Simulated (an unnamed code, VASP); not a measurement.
Two plane-wave programs on BaZrO3

```
Ba Zr O
1.0
     4.22803    0.00000    0.00000
     0.00000    4.22803    0.00000
     0.00000    0.00000    4.22803
Ba Zr O
1 1 3
Direct
  0.50000 0.50000 0.50000
  0.00000 0.00000 0.00000
  0.00000 0.50000 0.00000
  0.00000 0.00000 0.50000
  0.50000 0.00000 0.00000
```

Alike in both runs: functional PBE; k mesh 6 × 6 × 6; occupations gaussian, width 0.02 eV; no spin polarisation.

The unnamed code relaxed the structure, and its values are those at the end. VASP's run is a single point on that final structure, the one shown.

|  | VASP | unnamed code |
| --- | --- | --- |
| version | VASP 6.6.1 | unnamed code |
| potentials or method | VASP PAW PBE potentials, release 64 (Ba_sv, Zr_sv, O), cutoff 520 eV | scalar-relativistic, plane waves, PAW |
| valence electrons in the cell | 40 | 40 |

|  | VASP | unnamed code | unnamed code less VASP |
| --- | --- | --- | --- |
| gap on the k mesh at the Fermi level (eV) | 3.13 | 3.18 | +0.047 |
| least direct gap on the mesh (eV) | 3.38 | 3.40 | +0.020 |
| pressure (GPa) | 0.9 | -0.1 | -0.94 |

Spin-orbit coupling is off throughout.

Run times:

|  | unnamed code | VASP |
| --- | --- | --- |
| wall time | 10 s | not given |
| run on | 1 thread | 1 core |
| processor | Intel Xeon Platinum 8488C (Sapphire Rapids) | Intel Xeon 8259CL |
| launch command | `dft run input.yaml --threads 1 --pin off --max-ram 2560MiB --backend cpu --events-out ev --progress --plain --runs-dir out` | `mpirun -np 1 vasp_std > vasp.out` |

Each time is that of a single run on a host shared with other jobs, which can slow it. The unnamed code's time covers its whole relaxation, of 4 steps. The unnamed code was a development build.
